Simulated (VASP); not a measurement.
# Li4Ge2B (R3m) in VASP: a series of runs

The runs below take Li4Ge2B through single point, with PBE.

Program: VASP 6.6.1. These are calculated values, not measurements. Logs are shortened: lines on timing, memory, paths and dates and some standing lists are left out, and cuts for length are marked.

**1. The cell of the first run**

It takes space group R3m (No. 160, trigonal). Conventional cell: a = 4.053 Å, b = 4.053 Å, c = 19.789 Å, α = 90.00°, β = 90.00°, γ = 120.00°. Li (site symmetry 3m) has 3 B at 2.40 Å and 5 Li at 2.53 to 2.93 Å and 6 Ge at 2.81 to 2.91 Å within 3.2 Å. Within 3.4 Å of Li (site symmetry 3m) lie 5 Li at 2.48 to 2.93 Å and 6 Ge at 2.71 to 3.04 Å and 3 B at 3.35 Å. Li (site symmetry 3m) has 7 Li at 2.48 to 3.00 Å and 6 Ge at 2.59 to 3.21 Å and 1 B at 3.21 Å within 3.3 Å. Within 3.2 Å of Li (site symmetry 3m) lie 4 Ge at 2.46 to 2.53 Å and 7 Li at 2.53 to 3.00 Å and 3 B at 2.79 Å. Ge (site symmetry 3m) has 10 Li at 2.53 to 3.21 Å and 3 B at 2.55 Å and 1 Ge at 3.31 Å within 3.4 Å. Within 3.1 Å of Ge (site symmetry 3m) lie 1 B at 2.27 Å and 12 Li at 2.46 to 3.04 Å. B (site symmetry 3m) has 4 Ge at 2.27 to 2.55 Å and 6 Li at 2.40 to 2.79 Å within 3.0 Å.

**2. Single point, PBE**

Contents of INCAR:

```
  ALGO = Normal
  EDIFF = 1E-6
  ENCUT = 520
  GGA = PE
  ISIF = 2
  ISMEAR = 0
  LASPH = T
  LCHARG = T
  LELF = T
  LREAL = F
  LVHAR = T
  LWAVE = F
  NBANDS = 30
  NELM = 100
  PREC = Accurate
  SIGMA = 0.1
```

Contents of KPOINTS:

```
k-points
0
Gamma
  12 12 12
```

Contents of POSCAR:

```
Li4Ge2B
1.0
    2.0263155066      1.1698939833      6.5963781504
   -2.0263155066      1.1698939833      6.5963781504
    0.0000000000     -2.3397874263      6.5963782462
Li Ge B
4 2 1
Direct
    0.1648337754      0.1648337754      0.1648337754
    0.3130824434      0.3130824434      0.3130824434
    0.0210250242      0.0210250242      0.0210250242
    0.4489622147      0.4489622147      0.4489622147
    0.5768971856      0.5768971856      0.5768971856
    0.7442482091      0.7442482091      0.7442482091
    0.8588511476      0.8588511476      0.8588511476
```

Potentials or basis: VASP PAW PBE potentials, release 64 (Li_sv, Ge_d, B).

Command:

```console
$ cat potpaw_PBE.64/Li_sv/POTCAR potpaw_PBE.64/Ge_d/POTCAR potpaw_PBE.64/B/POTCAR > POTCAR
$ mpirun -np 1 vasp_std > vasp.out
```

OUTCAR:

```text
EDIFF = 1E-6
   ENCUT = 520
   GGA = PE
   ISIF = 2
   ISMEAR = 0
   LASPH = T
   LREAL = F
   NELM = 100
   PREC = Accurate

 ion  position               nearest neighbor table
   1  0.165  0.165  0.165-   4 2.53   4 2.53   4 2.53
   2  0.313  0.313  0.313-   3 2.48   3 2.48   3 2.48   5 2.71   5 2.71   5 2.71
   3  0.021  0.021  0.021-   2 2.48   2 2.48   2 2.48   6 2.59   6 2.59   6 2.59
   4  0.449  0.449  0.449-   6 2.46   6 2.46   6 2.46   5 2.53   1 2.53   1 2.53   1 2.53
   5  0.577  0.577  0.577-   4 2.53   2 2.71   2 2.71   2 2.71
   6  0.744  0.744  0.744-   7 2.27   4 2.46   4 2.46   4 2.46   3 2.59   3 2.59   3 2.59
   7  0.859  0.859  0.859-   6 2.27

  LATTYP: Found a trigonal (rhomboedric) cell.
 ALAT       =     6.9990578771
 COS(alpha) =     0.8323648985

  Lattice vectors:

 A1 = (   2.0263155066,   1.1698939833,   6.5963781504)
 A2 = (  -2.0263155066,   1.1698939833,   6.5963781504)
 A3 = (   0.0000000000,  -2.3397874263,   6.5963782462)

Analysis of symmetry for initial positions (statically):
=====================================================================
 Subroutine PRICEL returns:
 Original cell was already a primitive cell.

 Routine SETGRP: Setting up the symmetry group for a
 trigonal (rhombohedral) supercell.

 Subroutine GETGRP returns: Found  6 space group operations
 (whereof  6 operations were pure point group operations)
 out of a pool of 12 trial point group operations.

The static configuration has the point symmetry C_3v.

Analysis of symmetry for dynamics (positions and initial velocities):
=====================================================================
 Subroutine PRICEL returns:
 Original cell was already a primitive cell.

 Routine SETGRP: Setting up the symmetry group for a
 trigonal (rhombohedral) supercell.

 Subroutine GETGRP returns: Found  6 space group operations
 (whereof  6 operations were pure point group operations)
 out of a pool of 12 trial point group operations.

The dynamic configuration has the point symmetry C_3v.

 Subroutine INISYM returns: Found  6 space group operations
 (whereof  6 operations are pure point group operations),
 and found     1 'primitive' translations

----------------------------------------------------------------------------------------

[... 98 lines left out ...]
   LSORBIT =      F    spin-orbit coupling
   LASPH  =      T    aspherical Exc in radial PAW
   ENCUT  =  520.0 eV  38.22 Ry    6.18 a.u.  13.01 13.01 13.01*2*pi/ulx,y,z
   NELM   =    100;   NELMIN=  2; NELMDL= -5     # of ELM steps
   EDIFF  = 0.1E-05   stopping-criterion for ELM
   LREAL  =      F    real-space projection
[... 7 lines left out ...]
   TEBEG  =    0.0;   TEEND  =   0.0 temperature during run
   PSTRESS=    0.0 pullay stress
   NELECT =      43.0000    total number of electrons
   NUPDOWN=      -1.0000    fix difference up-down
   EMIN   =  10.00;   EMAX   =-10.00  energy-range for DOS
   EFERMI =   0.00;   METHOD = LEGACY
   ISMEAR =     0;   SIGMA  =   0.10  broadening in eV -4-tet -1-fermi 0-gaus
   EFERMI_NEDOS =   21; number of points for ismear=-14 and -15
   IALGO  =     38    algorithm
   IMIX   =      4    mixing-type and parameters
     AMIX     =   0.40;   BMIX     =  1.00
     AMIX_MAG =   1.60;   BMIX_MAG =  1.00
  volume/ion in A,a.u.               =      13.40        90.45
  Fermi-wavevector in a.u.,A,eV,Ry     =   1.262198  2.385209 21.676043  1.593144
  Thomas-Fermi vector in A             =   2.395619
   LORBIT       =      0    0 simple, 1 ext, 2 COOP (PROOUT), +10 PAW based schemes
   GGA     = PE    functional components
   LHFCALC =     F    Hartree Fock is set to
   AEXX    =    0.0000 exact exchange contribution
   IVDW    =     0    specifies the selected vdW correction
   LEPSILON=     F    determine dielectric tensor
   LRPA    =     F    only Hartree local field effects (RPA)
 non-spin polarized calculation
 Gauss-broadening in eV      SIGMA  =   0.10
  energy-cutoff  :      520.00
  volume of cell :       93.82
 maximum number of plane-waves:      2556
 NGX is ok and might be reduce to    54

 number of electron      43.0000014 magnetization

 Free energy of the ion-electron system (eV)
  ---------------------------------------------------
  ext. energy  EPLUGINS =         0.00000000
  ---------------------------------------------------
  free energy    TOTEN  =       -23.19235525 eV

  energy without entropy =      -23.18615285  energy(sigma->0) =      -23.18925405

 E-fermi :   4.4597     XC(G=0):  -9.8209

 val. band max:        4.4589433134   @ k =   0.4167   0.2500   0.1667
 cond. band min:       4.4655856507   @ k =   0.1667   0.0833   0.0833
 fundamental gap:      0.0066423373
 Fermi energy:         4.4597428047

 k-point     1 :       0.0000    0.0000    0.0000
  band No.  band energies     occupation
      1     -42.3962      2.00000
      2     -41.7896      2.00000
      3     -41.7387      2.00000
      4     -41.3226      2.00000
      5     -20.0646      2.00000
      6     -20.0646      2.00000
[... 781 lines left out ...]
     29      10.5512      0.00000
     30      11.8517      0.00000

 [... further k-points ...]

------------------------ aborting loop because EDIFF is reached ----------------------------------------

  FORCE on cell =-STRESS in cart. coord.  units (eV):
  Direction    XX          YY          ZZ          XY          YZ          ZX
  --------------------------------------------------------------------------------------
  -------------------------------------------------------------------------------------
  Total       -0.0478550     -0.0478550      0.0058893      0.0000000      0.0000000      0.0000000
  in kB       -0.8171983     -0.8171983      0.1005691      0.0000000      0.0000000      0.0000000
  external PRESSURE =      -0.5112759 kB  Pullay stress =       0.0000000 kB

 VOLUME and BASIS-vectors are now :
 -----------------------------------------------------------------------------
  energy-cutoff  :      520.00
  volume of cell :       93.82
      direct lattice vectors                 reciprocal lattice vectors
     2.026315507  1.169893983  6.596378150     0.246753281  0.142463075  0.050532777
    -2.026315507  1.169893983  6.596378150    -0.246753281  0.142463075  0.050532777
     0.000000000 -2.339787426  6.596378246     0.000000000 -0.284926145  0.050532789

 POSITION                                       TOTAL-FORCE (eV/Angst)
 -----------------------------------------------------------------------------------
      0.00000      0.00000      3.26192         0.000000     -0.000000     -0.014661
      0.00000      0.00000      6.19563         0.000000      0.000000      0.002670
      0.00000      0.00000      0.41607         0.000000     -0.000000     -0.000279
      0.00000      0.00000      8.88457         0.000000      0.000000      0.004213
      0.00000      0.00000     11.41630         0.000000      0.000000      0.008077
      0.00000      0.00000     14.72803         0.000000     -0.000000     -0.013594
      0.00000      0.00000     16.99592         0.000000      0.000000      0.013574
 -----------------------------------------------------------------------------------
    total drift:                                0.000000     -0.000000      0.000172

  FREE ENERGIE OF THE ION-ELECTRON SYSTEM (eV)
  ---------------------------------------------------
  free  energy   TOTEN  =       -23.1923552505 eV

  energy  without entropy=      -23.1861528504  energy(sigma->0) =      -23.18925405
```

OSZICAR:

```text
N       E                     dE             d eps       ncg     rms          rms(c)
DAV:   1     0.354889647185E+03    0.35489E+03   -0.19935E+04 13046   0.282E+03
DAV:   2     0.448154103725E+02   -0.31007E+03   -0.29870E+03 11348   0.722E+02
DAV:   3    -0.132377297963E+02   -0.58053E+02   -0.57271E+02 14154   0.173E+02
DAV:   4    -0.233146790603E+02   -0.10077E+02   -0.99779E+01 21148   0.545E+01
DAV:   5    -0.238671709699E+02   -0.55249E+00   -0.55226E+00 15314   0.146E+01    0.378E+00
DAV:   6    -0.232439593423E+02    0.62321E+00   -0.20551E+00 17458   0.797E+00    0.181E+00
DAV:   7    -0.232025645769E+02    0.41395E-01   -0.25669E-01 14928   0.287E+00    0.860E-01
DAV:   8    -0.231928454066E+02    0.97192E-02   -0.42951E-02 17052   0.156E+00    0.265E-01
DAV:   9    -0.231922983485E+02    0.54706E-03   -0.54182E-03 17694   0.422E-01    0.999E-02
DAV:  10    -0.231923478305E+02   -0.49482E-04   -0.83192E-04 16694   0.181E-01    0.469E-02
DAV:  11    -0.231923569811E+02   -0.91506E-05   -0.86399E-05 18162   0.704E-02    0.105E-02
DAV:  12    -0.231923554936E+02    0.14876E-05   -0.11051E-05 15946   0.331E-02    0.372E-03
DAV:  13    -0.231923552505E+02    0.24310E-06   -0.91760E-07  9044   0.956E-03
   1 F= -.23192355E+02 E0= -.23189254E+02  d E =-.620240E-02
```

stdout:

```text
POSCAR found type information on POSCAR LiGeB
 POSCAR found :  3 types and       7 ions
 scaLAPACK will be used
 LDA part: xc-table for (Slater+PW92), standard interpolation
 POSCAR, INCAR and KPOINTS ok, starting setup
 FFT: planning ... GRIDC
 FFT: planning ... GRID_SOFT
 FFT: planning ... GRID
 WAVECAR not read
 entering main loop
```

Run time: 11 min. Hardware: 1 thread of Intel Xeon 6975P-C (Granite Rapids), shared host; peak memory 0.71 GiB.

What came out:

* Free energy: -23.1924 eV
* Largest force: 0.015 eV/Å
* Band gap on the k mesh: zero (an odd number of electrons rules out a gap without spin polarisation)

Forces on the atoms (eV/Å):
```
Li   0.000  0.000 -0.015
Li   0.000  0.000  0.003
Li   0.000  0.000  0.000
Li   0.000  0.000  0.004
Ge   0.000  0.000  0.008
Ge   0.000  0.000 -0.014
B    0.000  0.000  0.014
```

Caveat: the cutoff is under 1.25 times the usual one of these potentials, so pressure, stress and relaxed cells hold a basis-set (Pulay) error; an odd number of electrons without spin polarisation forces a metal; a magnetic or distorted state may lie lower.

**3. Single point, PBE**

This run uses another cell than the first one, of 15.03 Å³/atom.

Contents of INCAR:

```
SYSTEM = Li4Ge2B
PREC     = Accurate       ! precision mode
ENCUT    = 750            ! plane-wave cutoff, eV
EDIFF    = 1E-6           ! SCF threshold, eV
ISMEAR   = 0              ! smearing method
SIGMA    = 0.1            ! smearing width, eV
LREAL    = .FALSE.        ! projectors in reciprocal space
LASPH    = .TRUE.         ! aspherical terms in the spheres
NELM     = 120            ! most SCF steps
ALGO     = Normal         ! electronic algorithm
ISIF     = 2              ! what is computed and relaxed
LWAVE    = .FALSE.        ! write WAVECAR
LCHARG   = .FALSE.        ! write CHGCAR
GGA      = PE             ! functional
NBANDS   = 30             ! bands
GGA_COMPAT= .FALSE.
```

Contents of KPOINTS:

```
regular mesh
0
G
  6 6 6
  0 0 0
```

Contents of POSCAR:

```
Li4Ge2B
1.0
    2.2301510000      1.2875790000      6.1065700000
   -2.2301510000      1.2875790000      6.1065700000
    0.0000000000     -2.5751570000      6.1065700000
Li Ge B
4 2 1
Direct
    0.1640000000      0.1640000000      0.1640000000
    0.2994000000      0.2994000000      0.2994000000
    0.0033000000      0.0033000000      0.0033000000
    0.4590000000      0.4590000000      0.4590000000
    0.5930500000      0.5930500000      0.5930500000
    0.7335500000      0.7335500000      0.7335500000
    0.8756000000      0.8756000000      0.8756000000
```

Potentials or basis: VASP PAW PBE potentials, release 64 (Li_sv, Ge_d, B).

Command:

```console
$ cat potpaw_PBE.64/Li_sv/POTCAR potpaw_PBE.64/Ge_d/POTCAR potpaw_PBE.64/B/POTCAR > POTCAR
$ mpirun -np 1 vasp_std > vasp.out
```

It took 5.4 min on 1 thread of Intel Xeon 8481C, shared host; peak memory 0.57 GiB.

Results (log left out):

```
Free energy            : -22.4327 eV
Pressure               : -3.1 GPa
Largest force          : 0.973 eV/Å
Band gap on the k mesh : zero (an odd number of electrons rules out a gap without spin polarisation)
```

Forces on the atoms (eV/Å):
```
Li   0.000  0.000 -0.349
Li   0.000  0.000  0.562
Li   0.000  0.000  0.399
Li   0.000  0.000 -0.712
Ge   0.000  0.000 -0.286
Ge   0.000  0.000  0.973
B    0.000  0.000 -0.586
```

Stress tensor (GPa, compression positive):
```
-5.02  0.00  0.00
 0.00 -5.02  0.00
 0.00  0.00  0.70
```

Levels at points of the mesh, in eV from the Fermi level:
```tsv
k point	band 17	band 18	band 19	band 20	band 21	band 22	band 23	band 24	band 25	band 26
(0.00, 0.00, 0.00)	-5.59	-1.25	-1.17	-1.17	-0.32	-0.32	1.61	1.74	1.74	3.22
(0.50, 0.00, 0.00)	-6.35	-3.91	-2.64	-2.41	-1.19	-0.14	0.01	1.88	3.79	4.26
(0.50, 0.50, 0.00)	-5.78	-3.42	-3.08	-1.93	-1.52	0.27	0.46	1.88	2.45	3.43
(0.50, 0.50, 0.50)	-2.81	-1.95	-1.57	-1.57	-0.57	0.58	0.58	1.44	1.44	2.59
```

Caveat: the stress differs along the axes, from -5 to 1 GPa; an odd number of electrons without spin polarisation forces a metal; a magnetic or distorted state may lie lower.

The gap in the log of VASP goes by the Fermi energy; the results here count the filled bands.